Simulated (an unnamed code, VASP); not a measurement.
## Two plane-wave programs on CaSe

```xyz
2
Lattice="4.0301 0.0000 0.0000 0.0000 4.0301 0.0000 0.0000 0.0000 23.8000" Properties=species:S:1:pos:R:3 pbc="T T T"
Ca    0.0000    0.0000    7.0000
Se    2.0151    2.0151    7.0000
```

Alike in both runs: functional PBE; k mesh 8 × 8 × 1; occupations gaussian, width 0.02 eV; no spin polarisation.

The unnamed code relaxed the structure, and its values are those at the end. VASP's run is a single point on that final structure, the one shown.

|  | VASP | unnamed code |
| --- | --- | --- |
| version | VASP 6.6.1 | unnamed code |
| potentials or method | VASP PAW PBE potentials, release 64 (Ca_sv, Se) | scalar-relativistic, plane waves, PAW |
| plane-wave cutoff (eV) | 520 | 420 |
| valence electrons in the cell | 16 | 26 |

The unnamed code gave:

```
gap on the k mesh at the Fermi level (eV) : 2.50
least direct gap on the mesh (eV)         : 2.50
```

Q: Estimate VASP's values.

A: gap on the k mesh at the Fermi level (eV): 2.49; least direct gap on the mesh (eV): 2.49.

VASP's potentials hold 16 valence electrons a cell and the unnamed code's 26, so a difference there can come from the potentials and not from the codes.

Cost of the runs:

|  | unnamed code | VASP |
| --- | --- | --- |
| wall time | 18 s | not given |
| run on | 1 thread | 1 core |
| processor | Arm Neoverse V1 | Intel Xeon Platinum 8259CL (Skylake/Cascade Lake) |
| launch command | `dft run input.yaml --threads 1 --pin off --max-ram 2048MiB --backend cpu --events-out ev --progress --plain --runs-dir out` | `mpirun -np 1 vasp_std > vasp.out` |

Each run was timed once on a shared host, so it is rough. The unnamed code's time covers its whole relaxation, of 2 steps. The unnamed code was a development build. These times show the scale of the cost.
